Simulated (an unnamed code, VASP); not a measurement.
One calculation of CaCu4Bi, two programs

```
Ca Cu Bi
1.0
     5.47106    0.00000    0.00000
    -2.73553    4.73808    0.00000
     0.00000    0.00000    4.39376
Ca Cu Bi
1 4 1
Direct
  0.00000 0.00000 0.00000
  0.66667 0.33333 0.00000
  0.00306 0.50153 0.50000
  0.49847 0.50153 0.50000
  0.49847 0.99694 0.50000
  0.33333 0.66667 0.00000
```

Change from the starting cell: species swapped into the HoCo4Ni type (P-6m2, No. 187).

Alike in both runs: task single point; functional PBE; k mesh 6 × 6 × 4; occupations gaussian, width 0.1 eV; no spin polarisation.

|  | VASP | unnamed code |
| --- | --- | --- |
| version | VASP 6.6.1 | unnamed code |
| potentials or method | VASP PAW PBE potentials, release 64 (Ca_sv, Cu, Bi_d) | scalar-relativistic, plane waves, PAW |
| plane-wave cutoff (eV) | 520 | 420 |
| valence electrons in the cell | 69 | 101 |

VASP gave:

* gap on the k mesh at the Fermi level (eV): none
* pressure (GPa): -1.1
* traceless stress, the component that is largest in VASP (GPa): 1.07
* rms of the force components (eV/Å): 0.483

**Question.** Which values does the unnamed code return?

**Answer.** gap on the k mesh at the Fermi level (eV): none; pressure (GPa): -1.4; traceless stress, the component that is largest in VASP (GPa): 1.02; rms of the force components (eV/Å): 0.484.

Atom by atom the forces differ by 0.001 eV/Å (rms over components). A gap of «none» marks a metal or a gap that the smearing closes. The functional is the same, so the differences come from potentials, cutoffs and numerics. VASP's potentials hold 69 valence electrons a cell and the unnamed code's 101, so a difference there can come from the potentials and not from the codes.

Neither program's run includes spin-orbit coupling.

Cost of the runs:

- unnamed code: 6.4 s of wall time on 1 thread of an Intel Xeon 6975P-C (Granite Rapids), started by `dft run input.yaml --threads 1 --pin off --max-ram 2560MiB --backend cpu --events-out ev --progress --plain --runs-dir out`.

Each time is that of a single run on a shared host, so it is rough. A time includes anything else that the run computed. The unnamed code was a development build.
